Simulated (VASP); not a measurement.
# MgSe (F-43m) in VASP: a series of runs

MgSe is run at these levels: PBEsol; tasks: single point.

Everything below comes from runs of VASP 6.6.1. Logs are shortened: lines on timing, memory, paths and dates and some standing lists are left out, and cuts for length are marked.

## 1. The cell of the first run

It takes space group F-43m (No. 216, cubic). The conventional cell has a = 5.937 Å, b = 5.937 Å, c = 5.937 Å, α = 90.00°, β = 90.00°, γ = 90.00°. Mg (site symmetry -43m) has 4 Se at 2.57 Å within 3.4 Å. Within 3.4 Å of Se (site symmetry -43m) lie 4 Mg at 2.57 Å.

## 2. Single point, PBEsol

Contents of INCAR:

```
PREC = Accurate ; ENCUT = 600
EDIFF = 1E-6 ; ISMEAR = 0
SIGMA = 0.02 ; LREAL = F
LASPH = T ; NELM = 120
ALGO = Normal ; ISIF = 2
LWAVE = F ; LCHARG = F
GGA = PS ; NBANDS = 11
GGA_COMPAT = F
```

Contents of KPOINTS:

```
Automatic mesh
0
Gamma
  8 8 8
```

Contents of POSCAR:

```
MgSe
1.0
    0.0000000000      2.9684207851      2.9684207851
    2.9684207851      0.0000000000      2.9684207851
    2.9684207851      2.9684207851      0.0000000000
Mg Se
1 1
Direct
    0.0000000000      0.0000000000      0.0000000000
    0.2500000000      0.2500000000      0.2500000000
```

Potentials or basis: VASP PAW PBE potentials, release 64 (Mg, Se).

Run with:

```sh
> cat potpaw_PBE.64/Mg/POTCAR potpaw_PBE.64/Se/POTCAR > POTCAR
> mpirun -np 1 vasp_std > vasp.out
```

OUTCAR:

```text
PREC = Accurate
   ENCUT = 600
   EDIFF = 1E-6
   ISMEAR = 0
   LREAL = F
   LASPH = T
   NELM = 120
   ISIF = 2
   GGA = PS

 ion  position               nearest neighbor table
   1  0.000  0.000  0.000-   2 2.57   2 2.57   2 2.57   2 2.57
   2  0.250  0.250  0.250-   1 2.57   1 2.57   1 2.57   1 2.57

  LATTYP: Found a face centered cubic cell.
 ALAT       =     5.9368415702

  Lattice vectors:

 A1 = (   0.0000000000,   2.9684207851,   2.9684207851)
 A2 = (   2.9684207851,   0.0000000000,   2.9684207851)
 A3 = (   2.9684207851,   2.9684207851,   0.0000000000)

Analysis of symmetry for initial positions (statically):
=====================================================================
 Subroutine PRICEL returns:
 Original cell was already a primitive cell.

 Routine SETGRP: Setting up the symmetry group for a
 face centered cubic supercell.

 Subroutine GETGRP returns: Found 24 space group operations
 (whereof 24 operations were pure point group operations)
 out of a pool of 48 trial point group operations.

The static configuration has the point symmetry T_d .

Analysis of symmetry for dynamics (positions and initial velocities):
=====================================================================
 Subroutine PRICEL returns:
 Original cell was already a primitive cell.

 Routine SETGRP: Setting up the symmetry group for a
 face centered cubic supercell.

 Subroutine GETGRP returns: Found 24 space group operations
 (whereof 24 operations were pure point group operations)
 out of a pool of 48 trial point group operations.

The dynamic configuration has the point symmetry T_d .

 Subroutine INISYM returns: Found 24 space group operations
 (whereof 24 operations are pure point group operations),
 and found     1 'primitive' translations

----------------------------------------------------------------------------------------

                                     Primitive cell

  volume of cell :      52.3126

  direct lattice vectors                    reciprocal lattice vectors
     0.000000000  2.968420785  2.968420785    -0.168439731  0.168439731  0.168439731
     2.968420785  0.000000000  2.968420785     0.168439731 -0.168439731  0.168439731
     2.968420785  2.968420785  0.000000000     0.168439731  0.168439731 -0.168439731

  length of vectors
     4.197980933  4.197980933  4.197980933     0.291746173  0.291746173  0.291746173

  position of ions in fractional coordinates (direct lattice)
     0.000000000  0.000000000  0.000000000
     0.250000000  0.250000000  0.250000000

  ion indices of the primitive-cell ions
   primitive index   ion index
                 1           1
[... 85 lines left out ...]
   NUPDOWN=      -1.0000    fix difference up-down
   EMIN   =  10.00;   EMAX   =-10.00  energy-range for DOS
   EFERMI =   0.00;   METHOD = LEGACY
   ISMEAR =     0;   SIGMA  =   0.02  broadening in eV -4-tet -1-fermi 0-gaus
   EFERMI_NEDOS =   21; number of points for ismear=-14 and -15
   IALGO  =     38    algorithm
   IMIX   =      4    mixing-type and parameters
     AMIX     =   0.40;   BMIX     =  1.00
     AMIX_MAG =   1.60;   BMIX_MAG =  1.00
  volume/ion in A,a.u.               =      26.16       176.51
  Fermi-wavevector in a.u.,A,eV,Ry     =   0.875459  1.654378 10.427903  0.766429
  Thomas-Fermi vector in A             =   1.995133
   LORBIT       =      0    0 simple, 1 ext, 2 COOP (PROOUT), +10 PAW based schemes
   GGA     = PS    functional components
   LHFCALC =     F    Hartree Fock is set to
   AEXX    =    0.0000 exact exchange contribution
   IVDW    =     0    specifies the selected vdW correction
   LEPSILON=     F    determine dielectric tensor
   LRPA    =     F    only Hartree local field effects (RPA)
 non-spin polarized calculation
 Gauss-broadening in eV      SIGMA  =   0.02
  energy-cutoff  :      600.00
  volume of cell :       52.31
 maximum number of plane-waves:      1807
 NGX is ok and might be reduce to    36
   NGX = 17   NGY = 17   NGZ = 17

 number of electron       8.0000000 magnetization

 Free energy of the ion-electron system (eV)
  ---------------------------------------------------
  ext. energy  EPLUGINS =         0.00000000
  ---------------------------------------------------
  free energy    TOTEN  =        -8.00604602 eV

  energy without entropy =       -8.00604602  energy(sigma->0) =       -8.00604602

 E-fermi :   0.7134     XC(G=0):  -8.3733

 val. band max:        0.6100172018   @ k =   0.0000   0.0000   0.0000
 cond. band min:       3.1325350565   @ k =   0.0000   0.0000   0.0000
 fundamental gap:      2.5225178547
 Fermi energy:         0.7133739870

 k-point     1 :       0.0000    0.0000    0.0000
  band No.  band energies     occupation
      1     -11.0302      2.00000
      2       0.6100      2.00000
      3       0.6100      2.00000
      4       0.6100      2.00000
      5       3.1325      0.00000
      6       7.6794      0.00000
      7       7.6794      0.00000
      8       7.6794      0.00000
      9      10.8691      0.00000
     10      10.8691      0.00000
     11      12.1810      0.00000
[... 309 lines left out ...]
 k-point    24 :      -0.3750    0.2500    0.1250
  band No.  band energies     occupation
      1     -10.3694      2.00000
      2      -2.3166      2.00000
      3      -0.8065      2.00000
      4      -0.1093      2.00000
      5       5.9562      0.00000
      6       6.3334      0.00000
      7       8.6523      0.00000
      8       8.8736      0.00000
      9      10.8106      0.00000
     10      12.4276      0.00000
     11      14.0035      0.00000

 [... further k-points ...]

------------------------ aborting loop because EDIFF is reached ----------------------------------------

  FORCE on cell =-STRESS in cart. coord.  units (eV):
  Direction    XX          YY          ZZ          XY          YZ          ZX
  --------------------------------------------------------------------------------------
  -------------------------------------------------------------------------------------
  Total        0.0011122      0.0011122      0.0011122      0.0000000     -0.0000000      0.0000000
  in kB        0.0340647      0.0340647      0.0340647      0.0000000     -0.0000000      0.0000000
  external PRESSURE =       0.0340647 kB  Pullay stress =       0.0000000 kB

 VOLUME and BASIS-vectors are now :
 -----------------------------------------------------------------------------
  energy-cutoff  :      600.00
  volume of cell :       52.31
      direct lattice vectors                 reciprocal lattice vectors
     0.000000000  2.968420785  2.968420785    -0.168439731  0.168439731  0.168439731
     2.968420785  0.000000000  2.968420785     0.168439731 -0.168439731  0.168439731
     2.968420785  2.968420785  0.000000000     0.168439731  0.168439731 -0.168439731

 POSITION                                       TOTAL-FORCE (eV/Angst)
 -----------------------------------------------------------------------------------
      0.00000      0.00000      0.00000        -0.000000     -0.000000     -0.000000
      1.48421      1.48421      1.48421         0.000000      0.000000      0.000000
 -----------------------------------------------------------------------------------
    total drift:                                0.000000      0.000000      0.000000

  FREE ENERGIE OF THE ION-ELECTRON SYSTEM (eV)
  ---------------------------------------------------
  free  energy   TOTEN  =        -8.0060460224 eV

  energy  without entropy=       -8.0060460224  energy(sigma->0) =       -8.00604602
```

stdout:

```text
POSCAR found type information on POSCAR MgSe
 POSCAR found :  2 types and       2 ions
 scaLAPACK will be used
 -----------------------------------------------------------------------------
|                                                                             |
|                                                                             |
|     You enforced a specific xc type in the INCAR file but a different       |
|     I HOPE YOU KNOW WHAT YOU ARE DOING!                                     |
|                                                                             |
 -----------------------------------------------------------------------------

 LDA part: xc-table for (Slater+PW92), standard interpolation
 POSCAR, INCAR and KPOINTS ok, starting setup
 FFT: planning ... GRIDC
 FFT: planning ... GRID_SOFT
 FFT: planning ... GRID
 WAVECAR not read
 entering main loop
```

Run time: 67 s. Hardware: 1 thread of Intel Xeon 8259CL, shared host; peak memory 0.21 GiB.

What came out:

```yaml
Free_energy: -8.0060 eV
Pressure: 0.0 GPa
Band_gap_on_the_k_mesh: 2.52 eV
```

Levels at points of the mesh, in eV from the valence-band top:
```
           k point  band 2  band 3  band 4  band 5  band 6  band 7
(0.00, 0.00, 0.00)    0.00    0.00    0.00    2.52    7.07    7.07
(0.50, 0.00, 0.00)   -3.26   -0.37   -0.37    4.15    6.86    6.86
(0.50, 0.50, 0.00)   -2.98   -1.13   -1.13    3.28    4.82   10.64
```

Caveat: the PAW data sets were made with another functional, which shifts forces and pressure a little.

## 3. Single point, PBEsol

Contents of INCAR:

```
SYSTEM = MgSe
PREC = Accurate
ENCUT = 600
EDIFF = 1E-6
ISMEAR = 0
SIGMA = 0.02
LREAL = .FALSE.
LASPH = .TRUE.
NELM = 120
ALGO = Normal
ISIF = 2
LWAVE = .FALSE.
LCHARG = .TRUE.
GGA = PS
LELF = .TRUE.
LVHAR = .TRUE.
NBANDS = 11
GGA_COMPAT = .FALSE.
```

Contents of KPOINTS:

```
Automatic mesh
0
G
  8 8 8
  0 0 0
```

POSCAR is that of step 2.

Potentials or basis: VASP PAW PBE potentials, release 64 (Mg, Se).

Run with:

```sh
> cat potpaw_PBE.64/Mg/POTCAR potpaw_PBE.64/Se/POTCAR > POTCAR
> mpirun -np 1 vasp_std > vasp.out
```

It took 44 s on 1 thread of Intel Xeon 8259CL, shared host; peak memory 0.21 GiB.

It converged, with:

```
Free energy            : -8.0060 eV
Pressure               : 0.0 GPa
Band gap on the k mesh : 2.52 eV
```

Levels at points of the mesh, in eV from the valence-band top:
```
           k point  band 1  band 2  band 3  band 4  band 5  band 6  band 7  band 8
(0.00, 0.00, 0.00)  -11.64    0.00    0.00    0.00    2.52    7.07    7.07    7.07
(0.50, 0.00, 0.00)  -11.07   -3.26   -0.37   -0.37    4.15    6.86    6.86    8.03
(0.50, 0.50, 0.00)  -10.89   -2.98   -1.13   -1.13    3.28    4.82   10.64   11.20
```

Caveat: the PAW data sets were made with another functional, which shifts forces and pressure a little.
